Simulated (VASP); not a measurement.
The system is BP.

```xyz
2
Lattice="0.0000 2.2690 2.2690 2.2690 0.0000 2.2690 2.2690 2.2690 0.0000" Properties=species:S:1:pos:R:3 pbc="T T T"
B     0.0000    0.0000    0.0000
P     1.1345    1.1345    1.1345
```

Base run:

* Program: VASP 6.6.1
* Functional: r2SCAN
* Potentials or basis: VASP PAW PBE potentials, release 64 (B, P)
* Cutoff: 460 eV
* k mesh: 16 × 16 × 16
* Occupations: fermi-dirac, width 0.02 eV
* Spin: no spin polarisation

Its results: band gap on the k mesh 1.46 eV (least direct gap 3.64 eV); pressure -0.6 GPa.

After a change of settings the same cell gave: band gap on the k mesh 1.14 eV (least direct gap 3.36 eV); pressure -1.8 GPa. Which change was it?
A. functional from r2SCAN to PBE; cutoff from 460 eV to 500 eV; further incar settings from ALGO = Normal; EDIFF = 1e-08; NBANDS = 11 to ALGO = Normal; EDIFF = 1e-06; NBANDS = 11
B. functional from r2SCAN to PBEsol; cutoff from 460 eV to 420 eV
C. functional from r2SCAN to LDA; potentials or basis from VASP PAW PBE potentials, release 64 (B, P) to VASP PAW LDA potentials, release 64 (B, P); cutoff from 460 eV to 420 eV

B.

Caveats: the PAW data sets were made with another functional, which shifts forces and pressure a little.

Cost: 4 timed runs behind this (inputs of 2 atoms) needed 10 to 47 s of wall time each, on one MPI rank of Intel Xeon 6975P-C (Granite Rapids). Among them: PBE single point, 10 s. Launch command: `mpirun -np 1 vasp_std > vasp.out`. The hosts were shared, so the times are rough.
